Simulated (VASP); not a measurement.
# Li3Al in VASP: notebook

The runs below take Li3Al through single point, with PBE.

All numbers are computed with VASP 6.6.1; they aren't measurements. Logs are shortened: lines on timing, memory, paths and dates and some standing lists are left out, and cuts for length are marked.

## 1. The cell of the first run

The cell holds a disordered packing, 12 atoms: a = 7.063 Å, b = 4.583 Å, c = 5.398 Å, α = 84.56°, β = 103.05°, γ = 90.18°.

## 2. Single point, PBE

INCAR

```
SYSTEM = Li3Al
  PREC = Accurate
  ENCUT = 650
  EDIFF = 1E-6
  ISMEAR = -1
  SIGMA = 0.1
  LREAL = .False.
  LASPH = .True.
  NELM = 120
  ALGO = Normal
  ISIF = 2
  LWAVE = .False.
  LCHARG = .False.
  GGA = PE
  NBANDS = 30
  GGA_COMPAT = .False.
```

KPOINTS

```
Automatic mesh
0
Gamma
  2 3 3
  0 0 0
```

POSCAR

```
Li3Al
1.0
    6.9897200000     -0.7640140000     -0.6639420000
    0.4839750000      4.5569620000      0.0007080000
   -0.6618230000      0.5840720000      5.3256290000
Al Li
3 9
Direct
   -0.0103286260      0.7705422997      0.7847898995
    0.7192018551      0.0722215895      0.7257499884
    0.6196840635      0.5838058009      0.6195168574
    0.0688246527      0.2156754906      1.0387212251
    0.2799290051      0.5958883346      0.2010423059
    0.7509107179      0.3396568729      0.1228184853
    0.9827288221      0.3099632790      0.5450230359
    0.3469385451      0.9171645051      0.8170039105
    0.2917597101      0.4256475428      0.7127577169
    0.6508921723      0.8435879228      0.1544015534
    0.3995659873      0.0766184172      0.3820655541
    1.0446825985      0.8166830790      0.3500105701
```

Potentials or basis: VASP PAW PBE potentials, release 64 (Al, Li_sv).

Launch:

```sh
cat potpaw_PBE.64/Al/POTCAR potpaw_PBE.64/Li_sv/POTCAR > POTCAR
mpirun -np 1 vasp_std > vasp.out
```

OUTCAR:

```text
SYSTEM = Li3Al
   PREC = Accurate
   ENCUT = 650
   EDIFF = 1E-6
   ISMEAR = -1
   LREAL = .False.
   LASPH = .True.
   NELM = 120
   ISIF = 2
   GGA = PE

 ion  position               nearest neighbor table
   1  0.990  0.771  0.785-   2 2.31  12 2.45   4 2.56   7 2.57   8 2.58   7 2.67   3 2.73   5 2.74
                             4 2.77   9 2.78
   2  0.719  0.072  0.726-   1 2.31   3 2.43   3 2.43   7 2.49   6 2.54  11 2.58  10 2.59   4 2.77
                             8 2.86
   3  0.620  0.584  0.620-   2 2.43   2 2.43   9 2.57   1 2.73  10 2.73  11 2.78   6 2.79   5 2.90
                             8 2.90   7 2.98
   4  0.069  0.216  0.039-   5 2.39  12 2.40   6 2.47   1 2.56   7 2.59   1 2.77   2 2.77
   5  0.280  0.596  0.201-  12 2.28   4 2.39  11 2.56  11 2.56   8 2.56   1 2.74   3 2.90
   6  0.751  0.340  0.123-  10 2.38  10 2.45   4 2.47   7 2.48   2 2.54   3 2.79
   7  0.983  0.310  0.545-   9 2.25   6 2.48   2 2.49  12 2.54   1 2.57   4 2.59   1 2.67   3 2.98

   8  0.347  0.917  0.817-   9 2.36   9 2.38  10 2.48  11 2.50   5 2.56   1 2.58   2 2.86   3 2.90

   9  0.292  0.426  0.713-   7 2.25   8 2.36   8 2.38   3 2.57   1 2.78
  10  0.651  0.844  0.154-   6 2.38   6 2.45   8 2.48   2 2.59   3 2.73
  11  0.400  0.077  0.382-   8 2.50   5 2.56   5 2.56   2 2.58   3 2.78
  12  0.045  0.817  0.350-   5 2.28   4 2.40   1 2.45   7 2.54

  LATTYP: Found a triclinic cell.
 ALAT       =     5.3982843599
 B/A-ratio  =     1.3083098407
 C/A-ratio  =     0.8488975600
 COS(alpha) =     0.0030651225
 COS(beta)  =     0.0947953232
 COS(gamma) =     0.2257799920

  Lattice vectors:

 A1 = (   0.6618230000,  -0.5840720000,  -5.3256290000)
 A2 = (   6.9897200000,  -0.7640140000,  -0.6639420000)
 A3 = (  -0.4839750000,  -4.5569620000,  -0.0007080000)

Analysis of symmetry for initial positions (statically):
=====================================================================
 Subroutine PRICEL returns:
 Original cell was already a primitive cell.

 Routine SETGRP: Setting up the symmetry group for a
 triclinic supercell.

 Subroutine GETGRP returns: Found  1 space group operations
 (whereof  1 operations were pure point group operations)
 out of a pool of  2 trial point group operations.

The static configuration has the point symmetry C_1 .

Analysis of symmetry for dynamics (positions and initial velocities):
=====================================================================
 Subroutine PRICEL returns:
 Original cell was already a primitive cell.

 Routine SETGRP: Setting up the symmetry group for a
 triclinic supercell.

 Subroutine GETGRP returns: Found  1 space group operations
 (whereof  1 operations were pure point group operations)
 out of a pool of  2 trial point group operations.

The dynamic configuration has the point symmetry C_1 .

 Subroutine INISYM returns: Found  1 space group operations
 (whereof  1 operations are pure point group operations),
 and found     1 'primitive' translations

----------------------------------------------------------------------------------------

                                     Primitive cell

  volume of cell :     169.4080

  direct lattice vectors                    reciprocal lattice vectors
     6.989720000 -0.764014000 -0.663942000     0.143253448 -0.015217347  0.019471212
     0.483975000  4.556962000  0.000708000     0.021728997  0.217139984 -0.021113869
    -0.661823000  0.584072000  5.325629000     0.017856407 -0.001926002  0.190201515

  length of vectors
     7.062628551  4.582590422  5.398284360     0.145369344  0.219243512  0.191047578

  position of ions in fractional coordinates (direct lattice)
     0.989671374  0.770542300  0.784789899
     0.719201855  0.072221590  0.725749988
     0.619684064  0.583805801  0.619516857
     0.068824653  0.215675491  0.038721225
     0.279929005  0.595888335  0.201042306
     0.750910718  0.339656873  0.122818485
     0.982728822  0.309963279  0.545023036
     0.346938545  0.917164505  0.817003910
     0.291759710  0.425647543  0.712757717
     0.650892172  0.843587923  0.154401553
     0.399565987  0.076618417  0.382065554
     0.044682599  0.816683079  0.350010570

  ion indices of the primitive-cell ions
   primitive index   ion index
                 1           1
                 2           2
                 3           3
                 4           4
                 5           5
                 6           6
                 7           7
                 8           8
                 9           9
                10          10
                11          11
                12          12

----------------------------------------------------------------------------------------

 KPOINTS: Automatic mesh

Automatic generation of k-mesh.
 Grid dimensions read from file:
 generate k-points for:    2    3    3

 Generating k-lattice:

  Cartesian coordinates                     Fractional coordinates (reciprocal lattice)
     0.071626724 -0.007608674  0.009735606     0.500000000 -0.000000000  0.000000000
     0.007242999  0.072379995 -0.007037956     0.000000000  0.333333333 -0.000000000
     0.005952136 -0.000642001  0.063400505     0.000000000  0.000000000  0.333333333

  Length of vectors
     0.072684672  0.073081171  0.063682526

  Shift w.r.t. Gamma in fractional coordinates (k-lattice)
     0.000000000  0.000000000  0.000000000

 Subroutine IBZKPT returns following result:
 ===========================================

 Found     10 irreducible k-points:

 Following reciprocal coordinates:
            Coordinates               Weight
  0.000000  0.000000  0.000000      1.000000
  0.500000 -0.000000 -0.000000      1.000000
  0.000000  0.333333  0.000000      2.000000
  0.500000  0.333333  0.000000      2.000000
  0.000000 -0.000000  0.333333      2.000000
  0.500000 -0.000000  0.333333      2.000000
  0.000000  0.333333  0.333333      2.000000
  0.500000  0.333333  0.333333      2.000000
  0.000000 -0.333333  0.333333      2.000000
  0.500000 -0.333333  0.333333      2.000000
   k-points           NKPTS =     10   k-points in BZ     NKDIM =     10   number of bands    NBANDS=     30
   number of dos      NEDOS =    301   number of ions     NIONS =     12
   total plane-waves  NPLWV = 115200
   dimension x,y,z NGX =    60 NGY =   40 NGZ =   48
   dimension x,y,z NGXF=   120 NGYF=   80 NGZF=   96
   ions per type =               3   9
   NGX,Y,Z   is equivalent  to a cutoff of  14.12, 14.51, 14.78 a.u.
   NGXF,Y,Z  is equivalent  to a cutoff of  28.25, 29.02, 29.56 a.u.
 SYSTEM =  Li3Al
   PREC   = accura    normal or accurate (medium, high low for compatibility)
   ISTART =      0    job   : 0-new  1-cont  2-samecut
   ICHARG =      2    charge: 1-file 2-atom 10-const
   ISPIN  =      1    spin polarized calculation?
   LNONCOLLINEAR =      F non collinear calculations
   LSORBIT =      F    spin-orbit coupling
   LASPH  =      T    aspherical Exc in radial PAW
   ENCUT  =  650.0 eV  47.77 Ry    6.91 a.u.  14.68  9.53 11.22*2*pi/ulx,y,z
   NELM   =    120;   NELMIN=  2; NELMDL= -5     # of ELM steps
   EDIFF  = 0.1E-05   stopping-criterion for ELM
   LREAL  =      F    real-space projection
[... 7 lines left out ...]
   TEBEG  =    0.0;   TEEND  =   0.0 temperature during run
   PSTRESS=    0.0 pullay stress
   NELECT =      36.0000    total number of electrons
   NUPDOWN=      -1.0000    fix difference up-down
   EMIN   =  10.00;   EMAX   =-10.00  energy-range for DOS
   EFERMI =   0.00;   METHOD = LEGACY
   ISMEAR =    -1;   SIGMA  =   0.10  broadening in eV -4-tet -1-fermi 0-gaus
   EFERMI_NEDOS =   21; number of points for ismear=-14 and -15
   IALGO  =     38    algorithm
   IMIX   =      4    mixing-type and parameters
     AMIX     =   0.40;   BMIX     =  1.00
     AMIX_MAG =   1.60;   BMIX_MAG =  1.00
  volume/ion in A,a.u.               =      14.12        95.27
  Fermi-wavevector in a.u.,A,eV,Ry     =   0.976932  1.846134 12.985351  0.954396
  Thomas-Fermi vector in A             =   2.107590
   LORBIT       =      0    0 simple, 1 ext, 2 COOP (PROOUT), +10 PAW based schemes
   GGA     = PE    functional components
   LHFCALC =     F    Hartree Fock is set to
   AEXX    =    0.0000 exact exchange contribution
   IVDW    =     0    specifies the selected vdW correction
   LEPSILON=     F    determine dielectric tensor
   LRPA    =     F    only Hartree local field effects (RPA)
 non-spin polarized calculation
  energy-cutoff  :      650.00
  volume of cell :      169.41
 maximum number of plane-waves:      6390
 NGX is ok and might be reduce to    60

 number of electron      36.0000007 magnetization

 Free energy of the ion-electron system (eV)
  ---------------------------------------------------
  ext. energy  EPLUGINS =         0.00000000
  ---------------------------------------------------
  free energy    TOTEN  =       -26.72433565 eV

  energy without entropy =      -26.62700829  energy(sigma->0) =      -26.67567197

 E-fermi :   3.7070     XC(G=0):  -8.7144

 val. band max:        3.6920640161   @ k =   0.0000   0.3333   0.0000
 cond. band min:       3.7305882699   @ k =   0.0000   0.0000   0.0000
 fundamental gap:      0.0385242538
 Fermi energy:         3.7069695693

 k-point     1 :       0.0000    0.0000    0.0000
  band No.  band energies     occupation
      1     -42.8603      2.00000
      2     -42.7810      2.00000
      3     -42.5774      2.00000
      4     -42.4881      2.00000
      5     -42.4544      2.00000
      6     -42.3890      2.00000
[... 22 lines left out ...]
     29       8.4970      0.00000
     30       8.8888      0.00000
[... 266 lines left out ...]
  band No.  band energies     occupation
      1     -42.8470      2.00000
      2     -42.7944      2.00000
      3     -42.5578      2.00000
      4     -42.5070      2.00000
      5     -42.4519      2.00000
      6     -42.3881      2.00000
[... 22 lines left out ...]
     29       9.2790      0.00000
     30       9.3760      0.00000

------------------------ aborting loop because EDIFF is reached ----------------------------------------

  FORCE on cell =-STRESS in cart. coord.  units (eV):
  Direction    XX          YY          ZZ          XY          YZ          ZX
  --------------------------------------------------------------------------------------
  -------------------------------------------------------------------------------------
  Total       10.3312049     16.4236236      7.8543845     -0.8309529     -0.9237954      0.6505545
  in kB       97.7074605    155.3265633     74.2829098     -7.8587445     -8.7368032      6.1526251
  external PRESSURE =     109.1056445 kB  Pullay stress =       0.0000000 kB

 VOLUME and BASIS-vectors are now :
 -----------------------------------------------------------------------------
  energy-cutoff  :      650.00
  volume of cell :      169.41
      direct lattice vectors                 reciprocal lattice vectors
     6.989720000 -0.764014000 -0.663942000     0.143253448 -0.015217347  0.019471212
     0.483975000  4.556962000  0.000708000     0.021728997  0.217139984 -0.021113869
    -0.661823000  0.584072000  5.325629000     0.017856407 -0.001926002  0.190201515

 POSITION                                       TOTAL-FORCE (eV/Angst)
 -----------------------------------------------------------------------------------
      6.77106      3.21358      3.52296         1.080832     -1.515759      1.186798
      4.58165      0.20352      3.38762        -0.994683      1.132933     -0.019325
      4.20395      2.54878      2.88830        -0.382156     -0.168271     -0.773395
      0.55982      0.95286      0.16067        -0.102565      0.175826     -0.183951
      2.11197      2.61899      0.88524         0.509569     -0.293182      0.015844
      5.33176      1.04583      0.15577        -0.442767      0.748067      0.110233
      6.65830      0.98001      2.25034        -0.229469     -0.198094     -0.290314
      2.32818      4.39161      4.12136         0.128038      0.060272     -0.006718
      1.77360      2.13305      3.60247         0.406250     -0.024809      0.266032
      4.85564      3.43709      0.39073         0.125591     -0.308354      0.330307
      2.57708      0.26703      1.76950         0.272858      0.192000     -0.262201
      0.47593      3.89189      1.83494        -0.371499      0.199372     -0.373309
 -----------------------------------------------------------------------------------
    total drift:                               -0.000249      0.000110     -0.000327

  FREE ENERGIE OF THE ION-ELECTRON SYSTEM (eV)
  ---------------------------------------------------
  free  energy   TOTEN  =       -26.7243356498 eV

  energy  without entropy=      -26.6270082883  energy(sigma->0) =      -26.67567197
```

Run time: 79 s. Hardware: 1 thread of Intel Xeon 8481C, shared host; peak memory 0.34 GiB.

What came out:

```
Free energy            : -26.7243 eV
Pressure               : 10.9 GPa
Largest force          : 2.208 eV/Å
Band gap on the k mesh : zero (bands 18 and 19 overlap by 0.81 eV)
```

Forces on the atoms (eV/Å):
```
Al   1.081 -1.516  1.187
Al  -0.995  1.133 -0.019
Al  -0.382 -0.168 -0.773
Li  -0.103  0.176 -0.184
Li   0.510 -0.293  0.016
Li  -0.443  0.748  0.110
Li  -0.229 -0.198 -0.290
Li   0.128  0.060 -0.007
Li   0.406 -0.025  0.266
Li   0.126 -0.308  0.330
Li   0.273  0.192 -0.262
Li  -0.371  0.199 -0.373
```

Stress tensor (GPa, compression positive):
```
 9.77 -0.79  0.62
-0.79 15.53 -0.87
 0.62 -0.87  7.43
```

Caveat: the k points lie up to 0.46 Å⁻¹ apart, too coarse for converged energies and pressures of a metal.

## 3. Single point, PBE

This run uses another cell than the first one, of 14.95 Å³/atom.

INCAR

```
ALGO = Normal ; EDIFF = 1E-6
ENCUT = 650 ; GGA = PE
GGA_COMPAT = False ; ISIF = 2
ISMEAR = -1 ; LASPH = True
LCHARG = False ; LREAL = False
LWAVE = False ; NBANDS = 30
NELM = 120 ; PREC = Accurate
SIGMA = 0.1
```

KPOINTS

```
k-points
0
Gamma
  2 3 3
```

POSCAR

```
Li3Al
1.0
    7.1252910000     -0.7788330000     -0.6768200000
    0.4933620000      4.6453470000      0.0007210000
   -0.6746590000      0.5954010000      5.4289230000
Al Li
3 9
Direct
    0.0175144769      0.7214558837      0.7933929029
    0.6902326275      0.0967546528      0.7097502556
    0.6086444941      0.6058898945      0.6550956644
    0.1045118327      0.1802685781      0.9666244529
    0.2688483505      0.5314408114      0.1968437887
    0.8280797508      0.4049395248      0.0628168746
    0.9534219921      0.2891200813      0.5139366716
    0.3714758612      0.9259175003      0.8519713221
    0.2983322805      0.4469780434      0.6729211269
    0.6208375121      0.7583321335      0.2072264586
    0.3711665380      0.0234363938      0.3826825392
    0.9612237910      0.8525022235      0.2817414858
```

Potentials or basis: VASP PAW PBE potentials, release 64 (Al, Li_sv).

Launch:

```sh
cat potpaw_PBE.64/Al/POTCAR potpaw_PBE.64/Li_sv/POTCAR > POTCAR
mpirun -np 1 vasp_std > vasp.out
```

Wall time 89 s (1 thread of Intel Xeon 8481C, shared host); peak memory 0.34 GiB.

It converged, with:

- Free energy: -26.5043 eV
- Pressure: 8.4 GPa
- Largest force: 1.001 eV/Å
- Band gap on the k mesh: zero (bands 18 and 19 overlap by 0.51 eV)

Forces on the atoms (eV/Å):
```
Al  -0.728  0.542 -0.422
Al   0.759 -0.467  0.440
Al   0.272 -0.359 -0.405
Li  -0.337  0.057  0.242
Li   0.158  0.296  0.169
Li  -0.473 -0.214  0.094
Li   0.158  0.067  0.067
Li  -0.044  0.105 -0.145
Li  -0.340 -0.142  0.086
Li   0.083  0.127 -0.287
Li  -0.073  0.046  0.018
Li   0.564 -0.058  0.143
```

Stress tensor (GPa, compression positive):
```
 6.31  2.37  0.55
 2.37 11.71 -0.02
 0.55 -0.02  7.22
```

Levels at points of the mesh, in eV from the Fermi level:
```
           k point  band 16  band 17  band 18  band 19  band 20  band 21
(0.00, 0.00, 0.00)    -1.09    -0.63    -0.35     0.14     1.13     1.33
(0.50, 0.00, 0.00)    -1.18    -0.71    -0.62     0.10     0.29     0.93
```

Caveat: the k points lie up to 0.45 Å⁻¹ apart, too coarse for converged energies and pressures of a metal.

(Part 1 of 2 ends here.)

The gap in the log of VASP goes by the Fermi energy; the results here count the filled bands.